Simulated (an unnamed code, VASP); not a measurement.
# One calculation of Mo6CO, two programs

```
CELL_PARAMETERS angstrom
4.46958 0.00000 0.00000
-2.23479 3.87077 0.00000
0.00000 0.00000 22.25957
ATOMIC_POSITIONS crystal
Mo 0.66667 0.33333 0.17970
Mo 0.33333 0.66667 0.22068
Mo 0.00000 0.00000 0.26167
Mo 0.66667 0.33333 0.29905
Mo 0.33333 0.66667 0.33552
Mo 0.00000 0.00000 0.37106
C 0.16667 0.33333 0.49101
O 0.27262 0.54524 0.52785
```

Alike in both runs: task single point; functional PBE; k mesh 6 × 6 × 1; occupations gaussian, width 0.1 eV; no spin polarisation.

|  | VASP | unnamed code |
| --- | --- | --- |
| version | VASP 6.6.1 | unnamed code |
| potentials or method | VASP PAW PBE potentials, release 64 (Mo_sv, C_h, O_h) | scalar-relativistic, plane waves, PAW |
| plane-wave cutoff (eV) | 1000 | 420 |
| valence electrons in the cell | 94 | 94 |

```tsv
	VASP	unnamed code	unnamed code less VASP
gap on the k mesh at the Fermi level (eV)	none	none	-
rms of the force components (eV/Å)	0.698	0.694	-0.0038
```

Atom by atom the forces differ by 0.018 eV/Å (rms over components). A gap of «none» marks a metal or a gap that the smearing closes.

Cost of the runs:

|  | VASP | unnamed code |
| --- | --- | --- |
| wall time | not given | 30 s |
| run on | 1 core | 2 threads |
| processor | Intel Xeon Platinum 8488C (Sapphire Rapids) | Arm Neoverse N1 |
| launch command | `mpirun -np 1 vasp_std > vasp.out` | `dft run input.yaml --threads 2 --pin off --max-ram 6144MiB --backend cpu --events-out ev --progress --plain --runs-dir out` |

Each time is that of a single run on a host shared with other jobs, which can slow it. A run may also have computed things that aren't shown. The unnamed code was a development build.
